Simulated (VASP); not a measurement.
A run of VASP 6.6.1:

POSCAR

```
NaI
1.0
    0.0000000000      3.2623459355      3.2623459355
    3.2623459355      0.0000000000      3.2623459355
    3.2623459355      3.2623459355      0.0000000000
Na I
1 1
Direct
    0.0000000000      0.0000000000      0.0000000000
    0.5000000000      0.5000000000      0.5000000000
```

INCAR.step1

```
ALGO = Normal ; EDIFF = 1E-4
ENCUT = 600 ; GGA = PE
ISMEAR = -1 ; LASPH = T
LCHARG = F ; LREAL = F
LWAVE = T ; NELM = 60
PREC = Accurate ; SIGMA = 0.02
```

The input INCAR.step2:

```
ALGO = Normal ; EDIFF = 1E-6
EDIFFG = -0.005 ; ENCUT = 600
IBRION = 2 ; ISIF = 3
ISMEAR = -1 ; ISTART = 1
LASPH = T ; LCHARG = F
LMIXTAU = T ; LREAL = F
LWAVE = F ; METAGGA = R2SCAN
NELM = 60 ; NSW = 80
PREC = Accurate ; SIGMA = 0.02
```

The input KPOINTS:

```
k-points
0
Gamma
  6 6 6
```

Potentials or basis: VASP PAW PBE potentials, release 64 (Na_pv, I).

The run is started by

```bash
$ cat potpaw_PBE.64/Na_pv/POTCAR potpaw_PBE.64/I/POTCAR > POTCAR
$ cp INCAR.step1 INCAR
$ mpirun -np 1 vasp_std > vasp.out
$ cp INCAR.step2 INCAR
$ mpirun -np 1 vasp_std > vasp.out
```

Hardware: 1 thread of Intel Xeon 8259CL, with other jobs on the host.

Problem. How long does it take, and how much memory?

Solution. It took 8.3 min on 1 thread of Intel Xeon 8259CL, with other jobs on the host, peak memory 0.27 GiB. Counts: k points 16, ion steps 5.
